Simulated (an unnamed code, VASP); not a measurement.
## BaTiO3: VASP beside the unnamed code

```
Ba Ti O
1.0
     3.99980    0.00000    0.00000
     0.00000    3.99980    0.00000
     0.00000    0.00000    4.01800
Ba Ti O
1 1 3
Direct
  0.00000 0.00000 0.00000
  0.50000 0.50000 0.49000
  0.00000 0.50000 0.51700
  0.50000 0.00000 0.51700
  0.50000 0.50000 0.01900
```

Alike in both runs: task relaxation of cell and atoms; functional r2SCAN; k mesh 7 × 7 × 7; occupations fermi-dirac, width 0.05 eV; no spin polarisation.

|  | VASP | unnamed code |
| --- | --- | --- |
| version | VASP 6.6.1 | unnamed code |
| potentials or method | VASP PAW PBE potentials, release 64 (Ba_sv, Ti_sv, O) | unnamed-code PAW |
| plane-wave cutoff (eV) | 600 | 500 |
| valence electrons in the cell | 40 | 40 |

The unnamed code gave:

* gap on the k mesh at the Fermi level, each at its own relaxed structure (eV): 2.33
* relaxed volume (Å³/atom): 12.98
* relaxed length of the cell vector where the two differ most in proportion (Å): 3.972

Problem. What did VASP give for the same quantities?

Solution. gap on the k mesh at the Fermi level, each at its own relaxed structure (eV): 2.29; relaxed volume (Å³/atom): 13.09; relaxed length of the cell vector where the two differ most in proportion (Å): 3.987.

VASP's potentials were made for PBE, not for r2SCAN.

Spin-orbit coupling is off throughout. Noted on the unnamed code's run: odd divisions of the mesh miss points on the zone boundary, where band edges often lie, so the gap on the mesh can be too wide; the plane-wave basis is chosen anew once the cell has moved, so the energies of steps on either side of that aren't comparable.

Time and hardware:

|  | VASP | unnamed code |
| --- | --- | --- |
| wall time | not given | 32 s |
| run on | 1 core | 2 threads |
| processor | Intel Xeon 8259CL | Intel Xeon 6975P-C (Granite Rapids) |
| launch command | `mpirun -np 1 vasp_std > vasp.out` | `dft run input.yaml --threads 2 --pin off --max-ram 5632MiB --backend cpu --events-out ev --progress --plain --runs-dir out` |

Each time is that of a single run on a host shared with other jobs, which can slow it. The unnamed code's time covers its whole relaxation, of 9 steps. The unnamed code was a development build.
